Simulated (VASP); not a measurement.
Crystal: NaI.

```
Na I
1.0
     0.00000    3.54319    3.54319
     3.54319    0.00000    3.54319
     3.54319    3.54319    0.00000
Na I
1 1
Direct
  0.00000 0.00000 0.00000
  0.25000 0.25000 0.25000
```

Base run:

| Item | Value |
| --- | --- |
| Program | VASP 6.6.1 |
| Functional | r2SCAN |
| Potentials or basis | VASP PAW PBE potentials, release 64 (Na_pv, I) |
| Cutoff | 520 eV |
| k mesh | 4 × 4 × 4 |
| Occupations | gaussian, width 0.01 eV |
| Spin | no spin polarisation |

Its results: band gap on the k mesh 4.42 eV; pressure -0.1 GPa.

Question: After a change of settings the same cell gave: band gap on the k mesh 4.80 eV; pressure 0.2 GPa. Which change was it?
A. functional from r2SCAN to PBE; k mesh from 4 × 4 × 4 to 6 × 6 × 6
B. functional from r2SCAN to HSE06
C. functional from r2SCAN to PBE0
D. functional from r2SCAN to PBE; further incar settings from ALGO = Normal; EDIFF = 1e-06; NBANDS = 14 to ALGO = Normal; EDIFF = 1e-07; NBANDS = 14

Answer: B.

Caveats: the structure was generated, so it needn't be the stable form of NaI; the PAW data sets were made with another functional, which shifts forces and pressure a little; spin-orbit coupling is left out, which moves the levels of the heavy elements.

Wall-clock times with 2 atoms in the input: PBE single point (2 runs), 10 to 16 s each; r2SCAN single point, 39 s; PBE0 single point, 3.5 min; HSE06 single point, 4.1 min. They ran on one MPI rank of Intel Xeon 6975P-C (Granite Rapids). Launch command: `mpirun -np 1 vasp_std > vasp.out`. Each time covers all that its run computed. The hosts were shared with other jobs.
